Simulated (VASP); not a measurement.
Wanted: the native input for a VASP 6.6.1 run.

```yaml
Task: single point
Functional: PBE
Potentials_or_basis: VASP PAW PBE potentials, release 64 (Sn_d, Se)
Cutoff: 520 eV
k_mesh: 12 × 12 × 1
Occupations: fermi-dirac, width 0.02 eV
Spin: no spin polarisation
Dipole_correction: yes
Further_INCAR_settings: ALGO = Normal; EDIFF = 1e-06; NBANDS = 20
```

The structure of SnSe2 lies in POSCAR:

```
SnSe2
1.0
    3.7968413870      0.0000000000      0.0000000000
   -1.8984206935      3.2881610953      0.0000000000
    0.0000000000      0.0000000000     30.0650267632
Sn Se
1 2
Direct
    0.0000000000      0.0000000000      0.2993511388
    0.3333333333      0.6666666667      0.3521109358
    0.6666666667      0.3333333333      0.2465913418
```

This cell differs from its parent crystal: strain -1.0%.

One way to write it, as run:

INCAR

```
SYSTEM = SnSe2
ALGO = Normal
DIPOL = 0.5 0.5 0.299
EDIFF = 1E-6
ENCUT = 520
GGA = PE
IDIPOL = 3
ISIF = 2
ISMEAR = -1
LASPH = .True.
LCHARG = .False.
LDIPOL = .True.
LREAL = .False.
LWAVE = .False.
NBANDS = 20
NELM = 100
PREC = Accurate
SIGMA = 0.02
```

KPOINTS

```
k-points
0
Gamma
  12 12 1
  0 0 0
```

Potentials or basis: VASP PAW PBE potentials, release 64 (Sn_d, Se).

Run with:

```sh
$ cat potpaw_PBE.64/Sn_d/POTCAR potpaw_PBE.64/Se/POTCAR > POTCAR
$ mpirun -np 1 vasp_std > vasp.out
```

Results of the run:

* Largest force: 0.329 eV/Å
* Band gap on the k mesh: 0.81 eV (least direct gap 1.16 eV)

Caveat: the cell differs from its parent crystal (strain -1.0%); spin-orbit coupling is left out, which moves the levels of the heavy elements.

Run time: 3.6 min on 1 thread of Intel(R) Xeon(R) Platinum 8259CL CPU @ 2.50GHz (Skylake/Cascade Lake) (shared host), peak memory 0.5 GiB.
